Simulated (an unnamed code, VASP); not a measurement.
# CdF2 in VASP and in the unnamed code

The input INCAR:

```
ALGO = Normal
DIPOL = 0.5 0.5 0.319
EDIFF = 1E-6
ENCUT = 520
GGA = PE
IDIPOL = 3
ISIF = 2
ISMEAR = -1
LASPH = T
LCHARG = F
LDIPOL = T
LREAL = F
LWAVE = F
NBANDS = 20
NELM = 80
PREC = Accurate
SIGMA = 0.02
```

File KPOINTS:

```
k-points
0
Gamma
  12 12 1
```

The input POSCAR:

```
CdF2
1.0
    3.5041806300      0.0000000000      0.0000000000
   -1.7520903150      3.0347094450      0.0000000000
    0.0000000000      0.0000000000     28.2548392816
Cd F
1 2
Direct
    0.0000000000      0.0000000000      0.3185295061
    0.3333333333      0.6666666667      0.3531646057
    0.6666666667      0.3333333333      0.2838944065
```

Input for the unnamed code:

```yaml
crystal:
  lattice:
    - [3.50418063, 0.0, 0.0]
    - [-1.752090315, 3.034709445, 0.0]
    - [0.0, 0.0, 28.2548392816]
  atoms:
    - { symbol: Cd, position: [0.0, 0.0, 0.3185295061] }
    - { symbol: F, position: [0.3333333333, 0.6666666667, 0.3531646057] }
    - { symbol: F, position: [0.6666666667, 0.3333333333, 0.2838944065] }
  periodic: [true, true, false]
kpoints:
  mp_grid: { grid: [12, 12, 1] }
  band_path:
    path:
      - [0, 0, 0]
      - [0.5, 0, 0]
      - [0.3333333333333, 0.3333333333333, 0]
      - [0, 0, 0]
    npoints: 10
hamiltonian:
  xc: pbe
scf:
  occupations: { method: fermi_dirac, width: 0.02 }
  n_extra_bands: 4
output:
  forces: true
  stress: true
  eigenvalues: true
  write_density: true
  write_potential: true
  elf: true
  volumetric_format: npy
```

Alike in both runs: task single point; functional PBE; k mesh 12 × 12 × 1; occupations fermi-dirac, width 0.02 eV; no spin polarisation.

|  | VASP | unnamed code |
| --- | --- | --- |
| version | VASP 6.6.1 | unnamed code |
| potentials or method | VASP PAW PBE potentials, release 64 (Cd, F) | plane waves, PAW |
| plane-wave cutoff (eV) | 520 | 420 |
| valence electrons in the cell | 26 | 34 |

The unnamed code gave:

```
gap on the k mesh at the Fermi level (eV) : 3.94
rms of the force components (eV/Å)        : 0.138
```

What did VASP give for the same quantities?

gap on the k mesh at the Fermi level (eV): 3.91; rms of the force components (eV/Å): 0.175.

Atom by atom the forces differ by 0.037 eV/Å (rms over components). With one functional, cell and mesh, what is left measures potentials, basis and numerics. VASP's potentials hold 26 valence electrons a cell and the unnamed code's 34, so a difference there can come from the potentials and not from the codes. The unnamed code's warnings: xc potential rough in thin density.

Time and hardware:

- unnamed code: 5 s of wall time on 2 threads of an AMD EPYC 7R13 (Zen 3), started by `dft run input.yaml --threads 2 --pin off --max-ram 29491MiB --backend cpu --events-out ev --progress --plain --runs-dir out`.

Each time is that of a single run on a shared host, so it is rough. A run may also have computed things that aren't shown. The unnamed code was a development build.
